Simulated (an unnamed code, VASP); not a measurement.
**One calculation of ScAl3N4, two programs**

```
CELL_PARAMETERS angstrom
-3.22609 0.00000 0.00000
0.00000 5.62970 0.00017
1.61304 -2.81501 -5.09798
ATOMIC_POSITIONS crystal
Sc 0.00478 0.33495 0.00957
Al 0.50027 0.83678 0.00055
Al 0.75328 0.41665 0.50656
Al 0.24565 0.91637 0.49130
N 0.80011 0.13072 0.60022
N 0.30653 0.64332 0.61306
N 0.56789 0.21411 0.13577
N 0.05748 0.74310 0.11496
```

Alike in both runs: functional PBE; k mesh 8 × 8 × 8; occupations gaussian, width 0.02 eV; no spin polarisation.

The unnamed code relaxed the structure, and its values are those at the end. VASP's run is a single point on that final structure, the one shown.

|  | VASP | unnamed code |
| --- | --- | --- |
| version | VASP 6.6.1 | unnamed code |
| potentials or method | VASP PAW PBE potentials, release 64 (Sc_sv, Al, N) | scalar-relativistic, plane waves, PAW |
| plane-wave cutoff (eV) | 600 | 420 |
| valence electrons in the cell | 40 | 40 |

VASP gave:

| Property | Result |
| --- | --- |
| gap on the k mesh at the Fermi level (eV) | 3.59 |
| least direct gap on the mesh (eV) | 3.70 |
| pressure (GPa) | 0.0 |
| rms of the force components (eV/Å) | 0.025 |

Q: Which values does the unnamed code return?

A: gap on the k mesh at the Fermi level (eV): 3.58; least direct gap on the mesh (eV): 3.69; pressure (GPa): 0.0; rms of the force components (eV/Å): 0.001.

The functional is the same, so the differences come from potentials, cutoffs and numerics.

Cost of the runs:

|  | unnamed code | VASP |
| --- | --- | --- |
| wall time | 11 s | not given |
| run on | 8 threads | 1 core |
| processor | Intel Xeon 6975P-C (Granite Rapids) | virtual AMD Turin |
| launch command | `dft run input.yaml --threads 8 --pin off --max-ram 18432MiB --backend cpu --events-out ev --progress --plain --runs-dir out` | `mpirun -np 1 vasp_std > vasp.out` |

Each run was timed once on a shared host, so it is rough. The unnamed code's time covers its whole relaxation, of 4 steps. The unnamed code was a development build.
